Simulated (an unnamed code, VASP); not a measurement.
One calculation of TaBiO, two programs

```
Ta Bi O
1.0
     3.46198    0.00000    0.00000
     0.00000    3.46198    0.00000
     0.00000    0.00000   10.07233
Ta Bi O
2 2 2
Cartesian
  0.0000 1.7310 8.8513
  1.7310 0.0000 1.2210
  1.7310 0.0000 6.8504
  0.0000 1.7310 3.2219
  1.7310 1.7310 0.0000
  0.0000 0.0000 0.0000
```

Alike in both runs: task relaxation of cell and atoms; functional PBE; k mesh 6 × 6 × 2; occupations gaussian, width 0.1 eV; collinear spin.

|  | VASP | unnamed code |
| --- | --- | --- |
| version | VASP 6.6.1 | unnamed code |
| potentials or method | VASP PAW PBE potentials, release 64 (Ta_pv, Bi_d, O) | scalar-relativistic, plane waves, PAW |
| plane-wave cutoff (eV) | 600 | 420 |
| valence electrons in the cell | 64 | 68 |

```csv
,VASP,unnamed code,unnamed code less VASP
"gap on the k mesh at the Fermi level, each at its own relaxed structure (eV)",none,none,-
net moment per atom (μB),0.21,0.21,+0.003
size of the moment on the site where the two differ most (μB),0.50,0.29,-0.204
relaxed volume (Å³/atom),20.24,20.36,+0.120
relaxed length of the cell vector where the two differ most in proportion (Å),9.835,9.911,+0.0754
```

Site moments also hang on the region over which each program counts them. A gap of «none» marks a metal or a gap that the smearing closes. VASP's potentials hold 64 valence electrons a cell and the unnamed code's 68, so a difference there can come from the potentials and not from the codes.

Neither program's run includes spin-orbit coupling.

Run times:

- unnamed code: 103 s of wall time on 1 thread of an Arm Neoverse V2, started by `dft run input.yaml --threads 1 --pin off --max-ram 2560MiB --backend cpu --events-out ev --progress --plain --runs-dir out`.

Each run was timed once on a host shared with other jobs, which can slow it. The unnamed code's time covers its whole relaxation, of 6 steps. The unnamed code was a development build.
